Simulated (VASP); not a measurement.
Set up this calculation in VASP 6.6.1, as the native input.

```yaml
Task: single point
Functional: PBE
Dispersion: D3(BJ)
Potentials_or_basis: VASP PAW PBE potentials, release 64 (Mo_sv, Te)
Cutoff: 400 eV
k_mesh: 9 × 9 × 1
Occupations: gaussian, width 0.02 eV
Spin: no spin polarisation
Dipole_correction: yes
Further_INCAR_settings: ALGO = Normal; EDIFF = 1e-06; NBANDS = 20; NELMDL = -8
```

The structure of Te2Mo lies in POSCAR:

```
Te2Mo
1.0
    3.7758142400      0.0000000000      0.0000000000
   -1.8879071200      3.2699510518      0.0000000000
    0.0000000000      0.0000000000     32.0000000000
Mo Te
1 2
Direct
    0.0000000000      0.0000000000      0.5000000000
    0.3333333333      0.6666666667      0.5553877608
    0.3333333333      0.6666666667      0.4446122392
```

One way to write it, as run:

INCAR

```
PREC     = Accurate       # precision mode
ENCUT    = 400            # plane-wave cutoff, eV
EDIFF    = 1E-6           # SCF threshold, eV
ISMEAR   = 0              # smearing method
SIGMA    = 0.02           # smearing width, eV
LREAL    = False          # projectors in reciprocal space
LASPH    = True           # aspherical terms in the spheres
NELM     = 120            # most SCF steps
ALGO     = Normal         # electronic algorithm
ISIF     = 2              # what is computed and relaxed
LWAVE    = False          # write WAVECAR
LCHARG   = False          # write CHGCAR
LDIPOL   = True         
IDIPOL   = 3            
DIPOL    = 0.5 0.5 0.500
GGA      = PE             # functional
IVDW     = 12             # dispersion correction
NBANDS   = 20             # bands
GGA_COMPAT= False        
NELMDL   = -8
```

KPOINTS

```
Automatic mesh
0
Gamma
  9 9 1
```

Potentials or basis: VASP PAW PBE potentials, release 64 (Mo_sv, Te).

Command:

```console
$ cat potpaw_PBE.64/Mo_sv/POTCAR potpaw_PBE.64/Te/POTCAR > POTCAR
$ mpirun -np 1 vasp_std > vasp.out
```

It gave:

```
Largest force              : 0.536 eV/Å
Band gap on the k mesh     : 0.68 eV (least direct gap 0.72 eV)
Dispersion energy per atom : -0.398 eV
```

Caveat: spin-orbit coupling is left out, which moves the levels of the heavy elements.

It took 3.1 min on 1 thread of Intel Xeon 8481C, with other jobs on the host, peak memory 0.44 GiB.
